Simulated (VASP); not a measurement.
Wanted: the native input for a VASP 6.6.1 run.

```yaml
Task: single point
Functional: PBEsol
Potentials_or_basis: VASP PAW PBE potentials, release 64 (Pd)
Cutoff: 500 eV
k_mesh: 19 × 19 × 19
Occupations: fermi-dirac, width 0.05 eV
Spin: no spin polarisation
Dipole_correction: no
Further_INCAR_settings: ALGO = Normal; EDIFF = 1e-06; NBANDS = 11
```

The structure of Pd lies in POSCAR:

```
Pd
1.0
    0.0000000000      1.7212945332      1.7212945332
    1.7212945332      0.0000000000      1.7212945332
    1.7212945332      1.7212945332      0.0000000000
Pd
1
Direct
    0.0000000000      0.0000000000      0.0000000000
```

One way to write it, as run:

INCAR

```
PREC = Accurate
ENCUT = 500
EDIFF = 1E-6
ISMEAR = -1
SIGMA = 0.05
LREAL = F
LASPH = T
NELM = 120
ALGO = Normal
ISIF = 2
LWAVE = F
LCHARG = F
GGA = PS
NBANDS = 11
GGA_COMPAT = F
```

KPOINTS

```
Automatic mesh
0
Gamma
  19 19 19
```

Potentials or basis: VASP PAW PBE potentials, release 64 (Pd).

The run is started by

```console
$ cat potpaw_PBE.64/Pd/POTCAR > POTCAR
$ mpirun -np 1 vasp_std > vasp.out
```

Results of the run:

The pressure is 185.6 GPa and the band gap on the k mesh is zero (bands 5 and 6 overlap by 2.96 eV).

Caveat: the cell stands under pressure; the PAW data sets were made with another functional, which shifts forces and pressure a little.

It took 20 s on 1 thread of Intel Xeon 8259CL (shared host), peak memory 0.13 GiB.
